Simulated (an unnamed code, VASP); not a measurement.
One calculation of Mg3BiSb, two programs

POSCAR

```
Mg3BiSb
1.0
    4.5218784723      0.0000000000      0.0000000000
   -2.2609392362      3.9160616298      0.0000000000
    0.0000000000      0.0000000000      7.1725750091
Mg Sb Bi
3 1 1
Direct
    0.0000000000      0.0000000000      0.0049908370
    0.3333333333      0.6666666667      0.3643664175
    0.6666666667      0.3333333333      0.6270938858
    0.6666666667      0.3333333333      0.2280596406
    0.3333333333      0.6666666667      0.7754892191
```

INCAR.step1

```
SYSTEM = Mg3BiSb
  PREC = Accurate
  ENCUT = 520
  ISMEAR = -1
  SIGMA = 0.02
  LREAL = .False.
  LASPH = .True.
  NELM = 60
  NBANDS = 21
  GGA = PE
  ALGO = Normal
  EDIFF = 1E-4
  LWAVE = .True.
  LCHARG = .False.
```

The input INCAR.step2:

```
SYSTEM = Mg3BiSb
  PREC = Accurate
  ENCUT = 520
  EDIFF = 1E-6
  ISMEAR = -1
  SIGMA = 0.02
  LREAL = .False.
  LASPH = .True.
  NELM = 60
  ALGO = Normal
  ISIF = 2
  LWAVE = .False.
  LCHARG = .False.
  METAGGA = R2SCAN
  LMIXTAU = .True.
  NBANDS = 21
  ISTART = 1
```

File KPOINTS:

```
regular mesh
0
Gamma
  6 6 4
  0 0 0
```

Input for the unnamed code:

```yaml
crystal:
  lattice:
    - [4.5218784723, 0.0, 0.0]
    - [-2.2609392362, 3.9160616298, 0.0]
    - [0.0, 0.0, 7.1725750091]
  atoms:
    - { symbol: Mg, position: [0.0, 0.0, 0.004990837] }
    - { symbol: Mg, position: [0.3333333333, 0.6666666667, 0.3643664175] }
    - { symbol: Mg, position: [0.6666666667, 0.3333333333, 0.6270938858] }
    - { symbol: Sb, position: [0.6666666667, 0.3333333333, 0.2280596406] }
    - { symbol: Bi, position: [0.3333333333, 0.6666666667, 0.7754892191] }
kpoints:
  mp_grid: { grid: [6, 6, 4] }
hamiltonian:
  xc: r2scan
scf:
  occupations: { method: fermi_dirac, width: 0.02 }
  n_extra_bands: 5
output:
  forces: true
  stress: true
  eigenvalues: true
```

Alike in both runs: task single point; functional r2SCAN; k mesh 6 × 6 × 4; occupations fermi-dirac, width 0.02 eV; no spin polarisation.

|  | VASP | unnamed code |
| --- | --- | --- |
| version | VASP 6.6.1 | unnamed code |
| potentials or method | VASP PAW PBE potentials, release 64 (Mg, Sb, Bi_d) | plane waves, PAW |
| plane-wave cutoff (eV) | 520 | 500 |
| valence electrons in the cell | 26 | 60 |

The unnamed code gave:

- pressure (GPa): 3.2
- traceless stress, the component that is largest in VASP (GPa): -0.09
- rms of the force components (eV/Å): 0.054

Question: Which values does VASP return?

Answer: Pressure (GPa): 3.1; traceless stress, the component that is largest in VASP (GPa): -0.07; rms of the force components (eV/Å): 0.057.

VASP's potentials were made for PBE, not for r2SCAN. Atom by atom the forces differ by 0.009 eV/Å (rms over components). VASP's potentials hold 26 valence electrons a cell and the unnamed code's 60, so a difference there can come from the potentials and not from the codes.

Spin-orbit coupling is off throughout.

How long it took:

|  | unnamed code | VASP |
| --- | --- | --- |
| wall time | 10 s | not given |
| run on | 2 threads | 1 core |
| processor | Arm Neoverse V1 | virtual AMD Turin |
| launch command | `dft run input.yaml --threads 2 --pin off --max-ram 3686MiB --backend cpu --events-out ev --progress --plain --runs-dir out` | `mpirun -np 1 vasp_std > vasp.out` |

Each run was timed once on a host shared with other jobs, which can slow it. A run may also have computed things that aren't shown. The unnamed code was a development build. These times show the scale of the cost.
